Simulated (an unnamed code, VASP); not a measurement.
Mg in VASP and in the unnamed code

Contents of INCAR:

```
ALGO = Normal ; EDIFF = 1E-7
ENCUT = 520 ; ISIF = 2
ISMEAR = -1 ; LASPH = T
LCHARG = F ; LREAL = F
LWAVE = F ; NBANDS = 7
NELM = 80 ; PREC = Accurate
SIGMA = 0.1
```

The input KPOINTS:

```
k-points
0
Gamma
  14 14 14
```

The input POSCAR:

```
Mg
1.0
   -1.7540232708      1.7540232708      1.7540232708
    1.7540232708     -1.7540232708      1.7540232708
    1.7540232708      1.7540232708     -1.7540232708
Mg
1
Direct
    0.0000000000      0.0000000000      0.0000000000
```

Input for the unnamed code:

```yaml
crystal:
  lattice:
    - [-1.7540232708, 1.7540232708, 1.7540232708]
    - [1.7540232708, -1.7540232708, 1.7540232708]
    - [1.7540232708, 1.7540232708, -1.7540232708]
  atoms:
    - { symbol: Mg, position: [0.0, 0.0, 0.0] }
hamiltonian:
  xc: lda
  pseudopotentials:
    kind: paw
    paw:
      Mg: "pseudopotentials/Mg.paw"
basis:
  ecutwfc: 420
  fft_grid_basis: typed
kpoints:
  mp_grid: { grid: [14, 14, 14], shift: [0, 0, 0] }
magnetization:
  spin_polarized: false
scf:
  occupations: { method: fermi_dirac, width: 0.1 }
  lower_state_search: "off"
output:
  stress: true
  write_density: true
  write_potential: true
  elf: true
  volumetric_format: npy
```

Alike in both runs: task single point; functional LDA; k mesh 14 × 14 × 14; occupations fermi-dirac, width 0.1 eV; no spin polarisation.

|  | VASP | unnamed code |
| --- | --- | --- |
| version | VASP 6.6.1 | unnamed code |
| potentials or method | VASP PAW LDA potentials, release 64 (Mg), cutoff 520 eV | plane waves (420 eV) with PAW, scalar-relativistic |
| valence electrons in the cell | 2 | 10 |

|  | VASP | unnamed code | unnamed code less VASP |
| --- | --- | --- | --- |
| pressure (GPa) | -0.3 | 0.0 | +0.33 |

LDA's correlation is that of Perdew and Zunger in VASP and of Perdew and Wang (1992) in the unnamed code. VASP's potentials hold 2 valence electrons a cell and the unnamed code's 10, so a difference there can come from the potentials and not from the codes.

How long it took:

|  | VASP | unnamed code |
| --- | --- | --- |
| wall time | not given | 0.84 s |
| run on | 1 core | 2 threads |
| processor | Intel Xeon 6975P-C | Arm Neoverse V2 |
| launch command | `mpirun -np 1 vasp_std > vasp.out` | not recorded |

Each time is that of a single run on a host shared with other jobs, which can slow it. A time includes anything else that the run computed. The unnamed code was a development build. These times show the scale of the cost.
